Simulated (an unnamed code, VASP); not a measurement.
# SrTiO3: VASP beside the unnamed code

The input INCAR:

```
SYSTEM = SrTiO3
ALGO = Normal ; EDIFF = 1E-6
ENCUT = 600 ; GGA = PE
GGA_COMPAT = .FALSE. ; ISIF = 2
ISMEAR = 0 ; LASPH = .TRUE.
LCHARG = .TRUE. ; LELF = .TRUE.
LREAL = .FALSE. ; LVHAR = .TRUE.
LWAVE = .FALSE. ; NBANDS = 28
NELM = 120 ; PREC = Accurate
SIGMA = 0.1
```

File KPOINTS:

```
k-points
0
G
  4 4 6
  0 0 0
```

The input POSCAR:

```
SrTiO3
1.0
    4.0740339112      0.0000000000      0.0000000000
    0.0000000000      4.0740339112      0.0000000000
    0.0000000000      0.0000000000      3.8298533487
Sr O Ti
1 3 1
Direct
    0.0000000000      0.0000000000      0.0000000000
    0.5000000000      0.5000000000      0.0000000000
    0.0000000000      0.5000000000      0.5000000000
    0.5000000000      0.0000000000      0.5000000000
    0.5000000000      0.5000000000      0.5000000000
```

Input for the unnamed code:

```yaml
crystal:
  lattice:
    - [4.0740339112, 0.0, 0.0]
    - [0.0, 4.0740339112, 0.0]
    - [0.0, 0.0, 3.8298533487]
  atoms:
    - { symbol: Sr, position: [0.0, 0.0, 0.0] }
    - { symbol: O, position: [0.5, 0.5, 0.0] }
    - { symbol: Ti, position: [0.5, 0.5, 0.5] }
    - { symbol: O, position: [0.0, 0.5, 0.5] }
    - { symbol: O, position: [0.5, 0.0, 0.5] }
basis:
  ecutwfc: 420
kpoints:
  mp_grid: { grid: [4, 4, 6] }
hamiltonian:
  xc: pbe
  pseudopotentials: { kind: paw, paw: { folder: soft_1 } }
scf:
  occupations: { method: gaussian, width: 0.1 }
output:
  forces: true
  stress: true
  eigenvalues: true
```

Alike in both runs: task single point; functional PBE; k mesh 4 × 4 × 6; occupations gaussian, width 0.1 eV; no spin polarisation.

|  | VASP | unnamed code |
| --- | --- | --- |
| version | VASP 6.6.1 | unnamed code |
| potentials or method | VASP PAW PBE potentials, release 64 (Sr_sv, O, Ti_sv) | scalar-relativistic, plane waves, PAW |
| plane-wave cutoff (eV) | 600 | 420 |
| valence electrons in the cell | 40 | 40 |

```csv
,VASP,unnamed code,unnamed code less VASP
gap on the k mesh at the Fermi level (eV),1.65,1.68,+0.034
least direct gap on the mesh (eV),2.02,2.04,+0.021
pressure (GPa),-5.1,-5.5,-0.37
```

Cost of the runs:

- unnamed code: 1 s of wall time on 2 threads of an AMD EPYC 7R13 (Zen 3), started by `dft run input.yaml --threads 2 --pin off --max-ram 22528MiB --backend cpu --events-out ev --progress --plain --runs-dir out`.

Each time is that of a single run on a host shared with other jobs, which can slow it. A run may also have computed things that aren't shown. The unnamed code was a development build.
